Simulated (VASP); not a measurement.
Wanted: the native input for a VASP 6.6.1 run.

| Quantity | Value |
| --- | --- |
| Task | single point |
| Functional | PBEsol |
| Potentials or basis | VASP PAW PBE potentials, release 64 (Ba_sv, O_h) |
| Cutoff | 1340 eV |
| k mesh | 8 × 8 × 8 |
| Occupations | gaussian, width 0.02 eV |
| Spin | no spin polarisation |
| Dipole correction | no |
| Further INCAR settings | ALGO = Normal; EDIFF = 1e-06; NBANDS = 15 |

The structure of BaO lies in POSCAR:

```
BaO
1.0
    0.0000000000      2.7450539201      2.7450539201
    2.7450539201      0.0000000000      2.7450539201
    2.7450539201      2.7450539201      0.0000000000
Ba O
1 1
Direct
    0.0000000000      0.0000000000      0.0000000000
    0.5000000000      0.5000000000      0.5000000000
```

The input as run:

INCAR

```
PREC = Accurate
ENCUT = 1340
EDIFF = 1E-6
ISMEAR = 0
SIGMA = 0.02
LREAL = F
LASPH = T
NELM = 120
ALGO = Normal
ISIF = 2
LWAVE = F
LCHARG = F
GGA = PS
NBANDS = 15
GGA_COMPAT = F
```

KPOINTS

```
Automatic mesh
0
Gamma
  8 8 8
```

Potentials or basis: VASP PAW PBE potentials, release 64 (Ba_sv, O_h).

Launch:

```bash
$ cat potpaw_PBE.64/Ba_sv/POTCAR potpaw_PBE.64/O_h/POTCAR > POTCAR
$ mpirun -np 1 vasp_std > vasp.out
```

Results of the run:

```yaml
Pressure: 1.9 GPa
Band_gap_on_the_k_mesh: 1.77 eV
```

Caveat: the PAW data sets were made with another functional, which shifts forces and pressure a little; spin-orbit coupling is left out, which moves the levels of the heavy elements.

It took 51 s on 1 thread of AMD EPYC 9R45 96-Core Processor (Zen 5) (shared host), peak memory 0.32 GiB.
